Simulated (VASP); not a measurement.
CdTe: single point with PBEsol

The system is CdTe.

```
Cd Te
1.0
     0.00000    3.24481    3.24481
     3.24481    0.00000    3.24481
     3.24481    3.24481    0.00000
Cd Te
1 1
Direct
  0.99729 0.00271 0.99729
  0.75239 0.74761 0.75239
```

This cell differs from its parent crystal: atoms displaced along a vibrational mode.

```json
{
 "Program": "VASP 6.6.1",
 "Task": "single point",
 "Functional": "PBEsol",
 "Potentials or basis": "VASP PAW PBE potentials, release 64 (Cd, Te)",
 "Cutoff": "500 eV",
 "k mesh": "8 × 8 × 8",
 "Occupations": "gaussian, width 0.05 eV",
 "Spin": "no spin polarisation",
 "Dipole correction": "no",
 "Further INCAR settings": "ALGO = Normal; EDIFF = 1e-06; NBANDS = 16"
}
```

```yaml
Pressure: 0.2 GPa
Largest_force: 0.147 eV/Å
Band_gap_on_the_k_mesh: 0.63 eV
```

Forces on the atoms (eV/Å):
```
Cd   0.000  0.147  0.000
Te   0.000 -0.147  0.000
```

Stress tensor (GPa, compression positive):
```
0.18 0.00 0.46
0.00 0.16 0.00
0.46 0.00 0.18
```

Levels at points of the mesh, in eV from the valence-band top:
| k point | band 5 | band 6 | band 7 | band 8 | band 9 | band 10 | band 11 | band 12 | band 13 | band 14 |
| --- | --- | --- | --- | --- | --- | --- | --- | --- | --- | --- |
| (0.00, 0.00, 0.00) | -8.01 | -8.01 | -0.05 | -0.03 | 0.00 | 0.63 | 4.50 | 4.52 | 4.55 | 7.27 |
| (0.50, 0.00, 0.00) | -7.99 | -7.66 | -4.44 | -0.83 | -0.76 | 1.68 | 5.03 | 5.15 | 6.89 | 8.49 |
| (0.00, 0.50, 0.00) | -8.00 | -7.67 | -4.51 | -0.84 | -0.77 | 1.73 | 5.06 | 5.18 | 6.92 | 8.47 |
| (0.50, 0.50, 0.00) | -7.98 | -7.53 | -4.36 | -1.90 | -1.90 | 2.47 | 2.57 | 8.68 | 9.03 | 9.03 |
| (0.50, 0.00, 0.50) | -7.98 | -7.53 | -4.35 | -1.91 | -1.88 | 2.45 | 2.60 | 8.67 | 8.98 | 9.07 |

It took 33 s on 1 thread of Intel(R) Xeon(R) 6975P-C (Granite Rapids), on a shared host, peak memory 0.27 GiB.

Caveat: the cell differs from its parent crystal (atoms displaced along a vibrational mode); the PAW data sets were made with another functional, which shifts forces and pressure a little; spin-orbit coupling is left out, which moves the levels of the heavy elements.
